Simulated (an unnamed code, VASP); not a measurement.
## Mg5CdTe6: VASP beside the unnamed code

INCAR

```
  ALGO = Normal
  EDIFF = 1E-7
  EDIFFG = -0.04
  ENCUT = 600
  GGA = PE
  IBRION = 2
  ISIF = 3
  ISMEAR = 0
  LASPH = True
  LCHARG = False
  LREAL = False
  LWAVE = False
  NELM = 100
  NSW = 90
  PREC = Accurate
  SIGMA = 0.1
```

Contents of KPOINTS:

```
k-points
0
Gamma
  4 4 1
```

POSCAR

```
Mg5CdTe6
1.0
    4.2091681900      0.0000000000      0.0000000000
    0.0000000000      4.2091681900      0.0000000000
    0.0000000000      0.0000000000     17.8579882200
Mg Cd Te
5 1 6
Direct
    0.0000000000      0.0000000000      0.8333333300
    0.5000000000      0.5000000000      0.6666666700
    0.0000000000      0.0000000000      0.5000000000
    0.5000000000      0.5000000000      0.3333333300
    0.0000000000      0.0000000000      0.1666666700
    0.5000000000      0.5000000000      0.0000000000
    0.5000000000      0.0000000000      0.5833333300
    0.0000000000      0.5000000000      0.4166666700
    0.5000000000      0.0000000000      0.2500000000
    0.0000000000      0.5000000000      0.0833333300
    0.5000000000      0.0000000000      0.9166666700
    0.0000000000      0.5000000000      0.7500000000
```

Input for the unnamed code:

```yaml
crystal:
  lattice:
    - [4.20916819, 0.0, 0.0]
    - [0.0, 4.20916819, 0.0]
    - [0.0, 0.0, 17.85798822]
  atoms:
    - { symbol: Mg, position: [0.0, 0.0, 0.83333333] }
    - { symbol: Mg, position: [0.5, 0.5, 0.66666667] }
    - { symbol: Mg, position: [0.0, 0.0, 0.5] }
    - { symbol: Mg, position: [0.5, 0.5, 0.33333333] }
    - { symbol: Mg, position: [0.0, 0.0, 0.16666667] }
    - { symbol: Cd, position: [0.5, 0.5, 0.0] }
    - { symbol: Te, position: [0.5, 0.0, 0.58333333] }
    - { symbol: Te, position: [0.0, 0.5, 0.41666667] }
    - { symbol: Te, position: [0.5, 0.0, 0.25] }
    - { symbol: Te, position: [0.0, 0.5, 0.08333333] }
    - { symbol: Te, position: [0.5, 0.0, 0.91666667] }
    - { symbol: Te, position: [0.0, 0.5, 0.75] }
basis:
  ecutwfc: 420
kpoints:
  mp_grid: { grid: [4, 4, 1] }
hamiltonian:
  xc: pbe
scf:
  occupations: { method: gaussian, width: 0.1 }
  lower_state_search: "off"
output:
  forces: true
  stress: true
  eigenvalues: true
relax:
  adjacent_minimum: "off"
  f_tol: 0.04
  max_steps: 70
  cell: { stress_tol: 0.4 }
```

Alike in both runs: task relaxation of cell and atoms; functional PBE; k mesh 4 × 4 × 1; occupations gaussian, width 0.1 eV; no spin polarisation.

|  | VASP | unnamed code |
| --- | --- | --- |
| version | VASP 6.6.1 | unnamed code |
| potentials or method | VASP PAW PBE potentials, release 64 (Mg, Cd, Te) | scalar-relativistic, plane waves, PAW |
| plane-wave cutoff (eV) | 600 | 420 |
| valence electrons in the cell | 58 | 166 |

The unnamed code gave:

| Item | Value |
| --- | --- |
| gap on the k mesh at the Fermi level, each at its own relaxed structure (eV) | 1.93 |
| relaxed volume (Å³/atom) | 34.52 |
| relaxed length of the cell vector where the two differ most in proportion (Å) | 4.607 |

Task: Estimate VASP's values.

Result: gap on the k mesh at the Fermi level, each at its own relaxed structure (eV): 1.90; relaxed volume (Å³/atom): 34.78; relaxed length of the cell vector where the two differ most in proportion (Å): 4.636.

VASP's potentials hold 58 valence electrons a cell and the unnamed code's 166, so a difference there can come from the potentials and not from the codes.

Neither program's run includes spin-orbit coupling. Noted on VASP's run: the volume moved by over 15 %.

Run times:

|  | VASP | unnamed code |
| --- | --- | --- |
| wall time | not given | 174 s |
| run on | 1 core | 1 thread |
| processor | AMD EPYC 9R45 (Zen 5) | Intel Xeon at 2.5 GHz (Skylake/Cascade Lake) |
| launch command | `mpirun -np 1 vasp_std > vasp.out` | `dft run input.yaml --threads 1 --pin off --max-ram 2560MiB --backend cpu --events-out ev --progress --plain --runs-dir out` |

Each run was timed once on a host shared with other jobs, which can slow it. The unnamed code's time covers its whole relaxation, of 5 steps. The unnamed code was a development build.
